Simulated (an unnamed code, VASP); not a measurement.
# One calculation of InAs, two programs

File POSCAR:

```
InAs
1.0
   -0.0805579823      3.0503972504      3.0503972504
    3.0503972504     -0.0805579823      3.0503972504
    3.0503972504      3.0503972504     -0.0805579823
In As
1 1
Direct
   -0.0021474176     -0.0021474176     -0.0021474176
    0.2521474176      0.2521474176      0.2521474176
```

Contents of INCAR.step1:

```
SYSTEM = InAs
  ALGO = Normal
  EDIFF = 1E-4
  ENCUT = 520
  GGA = PE
  ISMEAR = -1
  LASPH = .True.
  LCHARG = .False.
  LREAL = .False.
  LWAVE = .True.
  NBANDS = 16
  NELM = 80
  PREC = Accurate
  SIGMA = 0.02
```

INCAR.step2

```
SYSTEM = InAs
  ALGO = Normal
  EDIFF = 1E-6
  ENCUT = 520
  ISIF = 2
  ISMEAR = -1
  ISTART = 1
  LASPH = .True.
  LCHARG = .False.
  LMIXTAU = .True.
  LREAL = .False.
  LWAVE = .False.
  METAGGA = R2SCAN
  NBANDS = 16
  NELM = 80
  PREC = Accurate
  SIGMA = 0.02
```

File KPOINTS:

```
k-points
0
Gamma
  8 8 8
  0 0 0
```

Input for the unnamed code:

```yaml
crystal:
  lattice:
    - [-0.0805579823, 3.0503972504, 3.0503972504]
    - [3.0503972504, -0.0805579823, 3.0503972504]
    - [3.0503972504, 3.0503972504, -0.0805579823]
  atoms:
    - { symbol: In, position: [-0.0021474176, -0.0021474176, -0.0021474176] }
    - { symbol: As, position: [0.2521474176, 0.2521474176, 0.2521474176] }
kpoints:
  mp_grid: { grid: [8, 8, 8] }
  band_path:
    path:
      - [0.0, 0.0, 0.0]
      - [-0.5, -0.5, 0.0]
      - [-0.375, -0.375, 0.25]
      - [-0.375, 0.0, 0.375]
      - [0.0, 0.0, 0.5]
      - [-0.5, -0.25, 0.25]
      - [-0.026042, 0.0, 0.02474]
    npoints: 1
hamiltonian:
  xc: r2scan
scf:
  occupations: { method: fermi_dirac, width: 0.02 }
  n_extra_bands: 4
output:
  forces: true
  stress: true
  eigenvalues: true
```

Change from the starting cell: epitaxial_111 strain +2.5%.

Alike in both runs: task single point; functional r2SCAN; k mesh 8 × 8 × 8; occupations fermi-dirac, width 0.02 eV; no spin polarisation.

|  | VASP | unnamed code |
| --- | --- | --- |
| version | VASP 6.6.1 | unnamed code |
| potentials or method | VASP PAW PBE potentials, release 64 (In_d, As) | plane waves, PAW |
| plane-wave cutoff (eV) | 520 | 500 |
| valence electrons in the cell | 18 | 28 |

```tsv
	VASP	unnamed code	unnamed code less VASP
pressure (GPa)	-1.8	-1.8	+0.01
traceless stress, the component that is largest in VASP (GPa)	0.91	0.91	-0.005
rms of the force components (eV/Å)	0.006	0.005	-0.0004
```

VASP's potentials were made for PBE, not for r2SCAN. Atom by atom the forces differ by 0.000 eV/Å (rms over components). The functional is the same, so the differences come from potentials, cutoffs and numerics. VASP's potentials hold 18 valence electrons a cell and the unnamed code's 28, so a difference there can come from the potentials and not from the codes.

Run times:

|  | unnamed code | VASP |
| --- | --- | --- |
| wall time | 17 s | not given |
| run on | 2 threads | 1 core |
| processor | Arm Neoverse N1 | AMD EPYC 7R43 (Zen 3) |
| launch command | `dft run input.yaml --threads 2 --pin off --max-ram 2211MiB --backend cpu --events-out ev --progress --plain --runs-dir out` | `mpirun -np 1 vasp_std > vasp.out` |

Each run was timed once on a shared host, so it is rough. A run may also have computed things that aren't shown. The unnamed code was a development build.
